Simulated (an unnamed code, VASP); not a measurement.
## Two plane-wave programs on P

File INCAR:

```
SYSTEM = P
PREC = Accurate
ENCUT = 520
EDIFF = 1E-7
ISMEAR = 0
SIGMA = 0.05
LREAL = .False.
LASPH = .True.
NELM = 100
ALGO = Normal
ISIF = 2
LWAVE = .False.
LCHARG = .False.
GGA = PS
NBANDS = 18
```

KPOINTS

```
regular mesh
0
Gamma
  8 1 6
  0 0 0
```

POSCAR

```
P
1.0
    3.5471164857      0.0000000000      0.0000000000
    0.0000000000     37.6647268912      0.0000000000
    0.0000000000      0.0000000000      4.0819573385
P
4
Direct
    0.0000000000      0.9696876239      0.5826201324
    0.0000000000      0.0303123761      0.4173798676
    0.5000000000      0.0303123761      0.0826201324
    0.5000000000      0.9696876239      0.9173798676
```

Input for the unnamed code:

```yaml
crystal:
  lattice:
    - [3.5471164857, 0.0, 0.0]
    - [0.0, 37.6647268912, 0.0]
    - [0.0, 0.0, 4.0819573385]
  atoms:
    - { symbol: P, position: [0.0, 0.9696876239, 0.5826201324] }
    - { symbol: P, position: [0.0, 0.0303123761, 0.4173798676] }
    - { symbol: P, position: [0.5, 0.0303123761, 0.0826201324] }
    - { symbol: P, position: [0.5, 0.9696876239, 0.9173798676] }
basis:
  ecutwfc: 420
kpoints:
  mp_grid: { grid: [8, 1, 6] }
hamiltonian:
  xc: pbesol
scf:
  occupations: { method: gaussian, width: 0.05 }
output:
  forces: true
  stress: true
  eigenvalues: true
```

Change from the starting cell: strain +0.080 along x and y, -0.080 along z, atoms carried along.

Alike in both runs: task single point; functional PBEsol; k mesh 8 × 1 × 6; occupations gaussian, width 0.05 eV; no spin polarisation.

|  | VASP | unnamed code |
| --- | --- | --- |
| version | VASP 6.6.1 | unnamed code |
| potentials or method | VASP PAW PBE potentials, release 64 (P) | scalar-relativistic, plane waves, PAW |
| plane-wave cutoff (eV) | 520 | 420 |
| valence electrons in the cell | 20 | 20 |

|  | VASP | unnamed code | unnamed code less VASP |
| --- | --- | --- | --- |
| gap on the k mesh at the Fermi level (eV) | none | none | - |
| rms of the force components (eV/Å) | 0.691 | 0.685 | -0.0062 |

VASP's potentials were made for PBE, not for PBEsol. Atom by atom the forces differ by 0.012 eV/Å (rms over components). A gap of «none» marks a metal or a gap that the smearing closes. The functional is the same, so the differences come from potentials, cutoffs and numerics.

Run times:

- unnamed code: 4.1 s of wall time on 2 threads of an AMD EPYC 7R43 (Zen 3), started by `dft run input.yaml --threads 2 --pin off --max-ram 5120MiB --backend cpu --events-out ev --progress --plain --runs-dir out`.

Each run was timed once on a host shared with other jobs, which can slow it. A time includes anything else that the run computed. The unnamed code was a development build.
